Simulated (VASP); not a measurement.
Set up this calculation in VASP 6.6.1, as the native input.

| Property | Result |
| --- | --- |
| Task | single point |
| Functional | PBE |
| Potentials or basis | VASP PAW PBE potentials, release 64 (O, Co, Pd) |
| Cutoff | 520 eV |
| k mesh | 11 × 11 × 1 |
| Occupations | fermi-dirac, width 0.05 eV |
| Spin | collinear spin, ferromagnetic start |
| Starting moments | [0.0, 0.0, 0.0, 0.0, 2.0, 2.0, 0.0] μB |
| Dipole correction | yes |
| Further INCAR settings | ALGO = Normal; EDIFF = 1e-06; NBANDS = 39 |

The structure of Co2PdO4 lies in POSCAR:

```
Co2PdO4
1.0
    2.8449990154      0.0000000000      0.0000000000
   -1.4224995077      2.4638414211      0.0000000000
    0.0000000000      0.0000000000     22.9095160000
O Co Pd
4 2 1
Direct
    0.0000000000      0.0000000000      0.3273748778
    0.6666666667      0.3333333333      0.4124712194
    0.6666666667      0.3333333333      0.5875287806
    0.3333333333      0.6666666667      0.6726251222
    0.3333333333      0.6666666667      0.3699230486
    0.0000000000      0.0000000000      0.6300769514
    0.6666666667      0.3333333333      0.5000000000
```

The input as run:

INCAR

```
  PREC = Accurate
  ENCUT = 520
  EDIFF = 1E-6
  ISMEAR = -1
  SIGMA = 0.05
  LREAL = False
  LASPH = True
  NELM = 150
  ALGO = Normal
  ISIF = 2
  LWAVE = False
  LCHARG = False
  ISPIN = 2
  MAGMOM = 0 0 0 0 2 2 0
  LORBIT = 11
  LMAXMIX = 4
  LDIPOL = True
  IDIPOL = 3
  DIPOL = 0.5 0.5 0.500
  GGA = PE
  NBANDS = 39
```

KPOINTS

```
regular mesh
0
Gamma
  11 11 1
```

Potentials or basis: VASP PAW PBE potentials, release 64 (O, Co, Pd).

Launch:

```console
$ cat potpaw_PBE.64/O/POTCAR potpaw_PBE.64/Co/POTCAR potpaw_PBE.64/Pd/POTCAR > POTCAR
$ mpirun -np 1 vasp_std > vasp.out
```

It gave:

```yaml
Largest_force: 1.380 eV/Å
Net_moment: 0.98 μB per cell
Site_moments: O +0.06, +0.02 (each value once); Co +0.38; Pd +0.02 μB
Valence_electrons_inside_the_program's_atomic_spheres: O 4.90, 5.00 (each value once); Co 8.33; Pd 9.37
```

Run time: 4.4 min on 1 thread of Intel(R) Xeon(R) 6975P-C (Granite Rapids), with other jobs on the host, peak memory 0.48 GiB.
